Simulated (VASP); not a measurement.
Runs of VASP 6.6.1 on TePb. The structure is that of space group Fm-3m (No. 225), or close to it. The cells are those of the table. 

```csv
task,cell,k mesh,gap on the mesh (eV),pressure (GPa),relaxed volume (Å³/atom)
relaxation of cell and atoms,"relaxed from a = 4.512 Å, angles 60.0°, 2 atoms",10 × 10 × 10,0.56,0.0,32.51
single point,"a = 4.512 Å, angles 60.0°, 2 atoms",8 × 8 × 8,0.55,0.1,-
relaxation of cell and atoms,"relaxed from a = 4.554 Å, angles 60.0°, 2 atoms",8 × 8 × 8,0.56,0.0,(a)
single point,"a = 4.512 Å, angles 60.0°, 2 atoms",10 × 10 × 10,0.55,0.1,-
```

Alike in all rows: level LDA; potentials or basis VASP PAW LDA potentials, release 64 (Pb_d, Te); no spin polarisation; cutoff (eV) 500; smearing gaussian 0.02 eV.

Task: Estimate the missing entries.

Result: (a) 32.53.

Caveats: spin-orbit coupling is left out, which moves the levels of the heavy elements.

A k mesh can miss the band edges, and the runs leave out spin-orbit coupling on Pb, Te.

Wall-clock times with 2 atoms in the input: LDA single point (2 runs), 26 to 50 s each; LDA cell relaxation (2 runs), 52 to 56 s each. They ran on one MPI rank of Intel Xeon 8481C. The times give a sense of scale, and aren't a controlled comparison. The hosts were shared with other jobs, which can slow a run.
